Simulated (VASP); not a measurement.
Here is a VASP 6.6.1 calculation.

File INCAR:

```
PREC = Accurate
ENCUT = 600
EDIFF = 1E-7
ISMEAR = 0
SIGMA = 0.1
LREAL = False
LASPH = True
NELM = 120
ALGO = Normal
ISIF = 3
LWAVE = False
LCHARG = False
GGA = PE
IBRION = 2
NSW = 100
EDIFFG = -0.01
GGA_COMPAT = False
NELMIN = 4
```

File KPOINTS:

```
regular mesh
0
Gamma
  8 8 8
```

File POSCAR:

```
MgCd3O4
1.0
    4.6810743330      0.0000000000      0.0000000000
    0.0000000000      4.6810743330      0.0000000000
    0.0000000000      0.0000000000      4.6810743330
Mg Cd O
1 3 4
Direct
    0.0000000000      0.0000000000      0.0000000000
    0.5000000000      0.0000000000      0.5000000000
    0.5000000000      0.5000000000      0.0000000000
    0.0000000000      0.5000000000      0.5000000000
    0.0000000000      0.5000000000      0.0000000000
    0.5000000000      0.5000000000      0.5000000000
    0.0000000000      0.0000000000      0.5000000000
    0.5000000000      0.0000000000      0.0000000000
```

Potentials or basis: VASP PAW PBE potentials, release 64 (Mg, Cd, O).

Run with:

```console
$ cat potpaw_PBE.64/Mg/POTCAR potpaw_PBE.64/Cd/POTCAR potpaw_PBE.64/O/POTCAR > POTCAR
$ mpirun -np 1 vasp_std > vasp.out
```

(1) Predict the relaxed cell.

(2) What does it give for the band gap on the k mesh?

(3) Predict the space group after relaxing (to 0.1 Å).

Answers

(1) a = 4.690 Å, b = 4.690 Å, c = 4.690 Å, α = 90.00°, β = 90.00°, γ = 90.00°.

(2) zero (bands 31 and 32 overlap by 0.17 eV).

(3) Pm-3m (No. 221).

Caveat: semilocal functionals underestimate gaps, and a narrow one can read as zero.

Timing: the PBE cell relaxation behind this (8 atoms in its input) took 5.8 min of wall time on one MPI rank of virtual AMD Turin. The host was shared, so the time is rough.
